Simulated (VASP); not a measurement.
Set up this calculation in VASP 6.6.1, as the native input.

```
Task                   : single point
Functional             : LDA
Potentials or basis    : VASP PAW LDA potentials, release 64 (Cd, Pd)
Cutoff                 : 500 eV
k mesh                 : 9 × 9 × 9
Occupations            : gaussian, width 0.1 eV
Spin                   : no spin polarisation
Dipole correction      : no
Further INCAR settings : ALGO = Normal; EDIFF = 1e-06; NBANDS = 29
```

The structure of CdPd3 lies in POSCAR:

```
CdPd3
1.0
   -2.0040900000      2.0040900000      3.9786400000
    2.0040900000     -2.0040900000      3.9786400000
    2.0040900000      2.0040900000     -3.9786400000
Cd Pd
1 3
Direct
    0.0000000000      0.0000000000      0.0000000000
    0.7500000000      0.2500000000      0.5000000000
    0.2500000000      0.7500000000      0.5000000000
    0.5000000000      0.5000000000      0.0000000000
```

These files were run (other wordings do the same):

INCAR

```
SYSTEM = CdPd3
  ALGO = Normal
  EDIFF = 1E-6
  ENCUT = 500
  GGA_COMPAT = .False.
  ISIF = 2
  ISMEAR = 0
  LASPH = .True.
  LCHARG = .True.
  LELF = .True.
  LREAL = .False.
  LVHAR = .True.
  LWAVE = .False.
  NBANDS = 29
  NELM = 120
  PREC = Accurate
  SIGMA = 0.1
```

KPOINTS

```
k-points
0
Gamma
  9 9 9
  0 0 0
```

Potentials or basis: VASP PAW LDA potentials, release 64 (Cd, Pd).

Run with:

```console
$ cat potpaw_LDA.64/Cd/POTCAR potpaw_LDA.64/Pd/POTCAR > POTCAR
$ mpirun -np 1 vasp_std > vasp.out
```

Results of the run:

The pressure is -9.3 GPa and the band gap on the k mesh is zero (bands 21 and 22 overlap by 0.40 eV).

Caveat: the cell stands under tension.

Run time: 120 s on 1 thread of Intel(R) Xeon(R) Processor (Emerald Rapids), on a shared host, peak memory 0.25 GiB.
